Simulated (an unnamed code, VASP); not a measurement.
## One calculation of GaSb, two programs

```
CELL_PARAMETERS angstrom
-2.70140 2.70140 1.51790
2.70140 -2.70140 1.51790
2.70140 2.70140 -1.51790
ATOMIC_POSITIONS crystal
Ga 0.25000 0.75000 0.50000
Sb 0.00000 0.00000 0.00000
```

Alike in both runs: task single point; functional PBE; k mesh 16 × 16 × 16; occupations gaussian, width 0.15 eV; no spin polarisation.

|  | VASP | unnamed code |
| --- | --- | --- |
| version | VASP 6.6.1 | unnamed code |
| potentials or method | VASP PAW PBE potentials, release 64 (Ga_d, Sb) | scalar-relativistic, plane waves, PAW |
| plane-wave cutoff (eV) | 520 | 420 |
| valence electrons in the cell | 18 | 28 |

The unnamed code gave:

| Item | Value |
| --- | --- |
| gap on the k mesh at the Fermi level (eV) | none |
| pressure (GPa) | 5.5 |
| traceless stress, the component that is largest in VASP (GPa) | 0.53 |

Problem. Which values does VASP return?

Solution. gap on the k mesh at the Fermi level (eV): none; pressure (GPa): 5.6; traceless stress, the component that is largest in VASP (GPa): 0.50.

A gap of «none» marks a metal or a gap that the smearing closes. The functional is the same, so the differences come from potentials, cutoffs and numerics. VASP's potentials hold 18 valence electrons a cell and the unnamed code's 28, so a difference there can come from the potentials and not from the codes.

Spin-orbit coupling is off throughout.

How long it took:

|  | VASP | unnamed code |
| --- | --- | --- |
| wall time | not given | 12 s |
| run on | 1 core | 1 thread |
| processor | Intel Xeon 6975P-C (Granite Rapids) | Intel Xeon 6975P-C (Granite Rapids) |
| launch command | `mpirun -np 1 vasp_std > vasp.out` | `dft run input.yaml --threads 1 --pin off --max-ram 2048MiB --backend cpu --events-out ev --progress --plain --runs-dir out` |

Each time is that of a single run on a shared host, so it is rough. A time includes anything else that the run computed. The unnamed code was a development build.
